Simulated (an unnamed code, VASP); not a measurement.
# W: VASP beside the unnamed code

INCAR

```
PREC = Accurate
ENCUT = 520
EDIFF = 1E-6
ISMEAR = -1
SIGMA = 0.1
LREAL = False
LASPH = True
NELM = 80
ALGO = Normal
ISIF = 2
LWAVE = False
LCHARG = False
NBANDS = 13
```

File KPOINTS:

```
regular mesh
0
Gamma
  14 14 14
```

POSCAR

```
W
1.0
    2.5216642922      0.0000000000      0.0000000000
    0.0000000000      2.5216642922      0.0000000000
    0.0000000000      0.0000000000      2.5216642922
W
1
Direct
    0.0000000000      0.0000000000      0.0000000000
```

Input for the unnamed code:

```yaml
crystal:
  lattice:
    - [2.5216642922, 0.0, 0.0]
    - [0.0, 2.5216642922, 0.0]
    - [0.0, 0.0, 2.5216642922]
  atoms:
    - { symbol: W, position: [0.0, 0.0, 0.0] }
hamiltonian:
  xc: lda
  pseudopotentials:
    kind: paw
    paw:
      W: "pseudopotentials/W.paw"
basis:
  ecutwfc: 420
  fft_grid_basis: typed
kpoints:
  mp_grid: { grid: [14, 14, 14], shift: [0, 0, 0] }
magnetization:
  spin_polarized: false
scf:
  occupations: { method: fermi_dirac, width: 0.1 }
  lower_state_search: "off"
output:
  stress: true
```

Alike in both runs: task single point; functional LDA; k mesh 14 × 14 × 14; occupations fermi-dirac, width 0.1 eV; no spin polarisation.

|  | VASP | unnamed code |
| --- | --- | --- |
| version | VASP 6.6.1 | unnamed code |
| potentials or method | VASP PAW LDA potentials, release 64 (W_sv), cutoff 520 eV | plane waves (420 eV) with PAW, scalar-relativistic |
| valence electrons in the cell | 14 | 14 |

```csv
,VASP,unnamed code,unnamed code less VASP
pressure (GPa),25.4,23.0,-2.44
```

LDA's correlation is that of Perdew and Zunger in VASP and of Perdew and Wang (1992) in the unnamed code.

Neither program's run includes spin-orbit coupling.

Cost of the runs:

- unnamed code: 0.58 s of wall time on 2 threads of an Intel Xeon Platinum 8559C (Emerald Rapids).

Each time is that of a single run on a host shared with other jobs, which can slow it. A time includes anything else that the run computed. The unnamed code was a development build.
